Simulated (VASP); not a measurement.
Here is a VASP 6.6.1 calculation.

Contents of INCAR:

```
SYSTEM = CsRe
  ALGO = Normal
  EDIFF = 1E-6
  ENCUT = 560
  GGA = PE
  GGA_COMPAT = .False.
  ISIF = 2
  ISMEAR = 0
  LASPH = .True.
  LCHARG = .True.
  LELF = .True.
  LREAL = .False.
  LVHAR = .True.
  LWAVE = .False.
  NBANDS = 19
  NELM = 120
  PREC = Accurate
  SIGMA = 0.1
```

File KPOINTS:

```
k-points
0
Gamma
  16 16 16
  0 0 0
```

Contents of POSCAR:

```
CsRe
1.0
    0.0000000000      3.1270353525      3.1270353525
    3.1270353525      0.0000000000      3.1270353525
    3.1270353525      3.1270353525      0.0000000000
Cs Re
1 1
Direct
    0.2500000000      0.2500000000      0.2500000000
    0.5000000000      0.5000000000      0.5000000000
```

Potentials or basis: VASP PAW PBE potentials, release 64 (Cs_sv, Re_sv_GW).

Command:

```sh
$ cat potpaw_PBE.64/Cs_sv/POTCAR potpaw_PBE.64/Re_sv_GW/POTCAR > POTCAR
$ mpirun -np 1 vasp_std > vasp.out
```

Task: Predict the band gap on the k mesh.

Result: Zero (bands 12 and 13 overlap by 1.31 eV).

Task: Estimate the pressure.

Result: 1.8 GPa.

Caveat: spin-orbit coupling is left out, which moves the levels of the heavy elements.

Run time: the PBE single point behind this (2 atoms in its input) took 2.2 min (wall time) on one MPI rank of Intel Xeon Platinum 8259CL (Skylake/Cascade Lake). The host was shared with other jobs, which can slow a run.
